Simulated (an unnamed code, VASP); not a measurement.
LuAlN2: VASP beside the unnamed code

INCAR

```
ALGO = Normal ; EDIFF = 1E-7
ENCUT = 520 ; GGA = PE
ISIF = 2 ; ISMEAR = 0
LASPH = True ; LCHARG = False
LREAL = False ; LWAVE = False
NBANDS = 27 ; NELM = 80
PREC = Accurate ; SIGMA = 0.01
```

Contents of KPOINTS:

```
k-points
0
Gamma
  10 10 10
```

Contents of POSCAR:

```
LuAlN2
1.0
    1.5700210856      0.9064520964      5.0619872445
   -1.5700210856      0.9064520964      5.0619872445
    0.0000000000     -1.8129041928      5.0619872445
Al Lu N
1 1 2
Direct
    1.0000000000      0.0000000000      0.0000000000
    0.5000000000      0.5000000000      0.5000000000
    0.2595166144      0.2595166144      0.2595166144
    0.7404833856      0.7404833856      0.7404833856
```

Input for the unnamed code:

```yaml
crystal:
  lattice:
    - [1.5700210856, 0.9064520964, 5.0619872445]
    - [-1.5700210856, 0.9064520964, 5.0619872445]
    - [0.0, -1.8129041928, 5.0619872445]
  atoms:
    - { symbol: Al, position: [1.0, 0.0, 0.0] }
    - { symbol: Lu, position: [0.5, 0.5, 0.5] }
    - { symbol: "N", position: [0.2595166144, 0.2595166144, 0.2595166144] }
    - { symbol: "N", position: [0.7404833856, 0.7404833856, 0.7404833856] }
kpoints:
  mp_grid: { grid: [10, 10, 10] }
  band_path:
    path:
      - [0.0, 0.0, 0.0]
      - [0.5, 0.5, 0.5]
      - [0.8119558605, 0.1880441395, 0.5]
      - [0.5, -0.1880441395, 0.1880441395]
      - [0.5, 0.0, 0.0]
      - [0.3440220698, -0.3440220698, 0.0]
      - [0.6559779302, 0.0, 0.3440220698]
      - [0.5, 0.0, 0.5]
      - [0.0, 0.5, 0.5]
    npoints: 1
hamiltonian:
  xc: pbe
scf:
  occupations: { method: fixed }
  n_extra_bands: 5
output:
  forces: true
  stress: true
  eigenvalues: true
```

Alike in both runs: task single point; functional PBE; k mesh 10 × 10 × 10; no spin polarisation.

|  | VASP | unnamed code |
| --- | --- | --- |
| version | VASP 6.6.1 | unnamed code |
| potentials or method | VASP PAW PBE potentials, release 64 (Al, Lu, N) | plane waves, PAW |
| plane-wave cutoff (eV) | 520 | 420 |
| occupations | gaussian, width 0.01 eV | fixed |
| valence electrons in the cell | 38 | 38 |

The unnamed code gave:

| Quantity | Value |
| --- | --- |
| gap on the k mesh at the Fermi level (eV) | 0.62 |
| pressure (GPa) | 4.2 |
| traceless stress, the component that is largest in VASP (GPa) | -0.62 |
| rms of the force components (eV/Å) | 0.020 |

Q: Which values does VASP return?

A: gap on the k mesh at the Fermi level (eV): 0.62; pressure (GPa): 5.0; traceless stress, the component that is largest in VASP (GPa): -0.59; rms of the force components (eV/Å): 0.051.

Atom by atom the forces differ by 0.032 eV/Å (rms over components).

Spin-orbit coupling is off throughout.

Cost of the runs:

- unnamed code: 3.4 s of wall time on 2 threads of an Arm Neoverse V2, started by `dft run input.yaml --threads 2 --pin off --max-ram 2764MiB --backend cpu --events-out ev --progress --plain --runs-dir out`.

Each time is that of a single run on a host shared with other jobs, which can slow it. A run may also have computed things that aren't shown. The unnamed code was a development build.
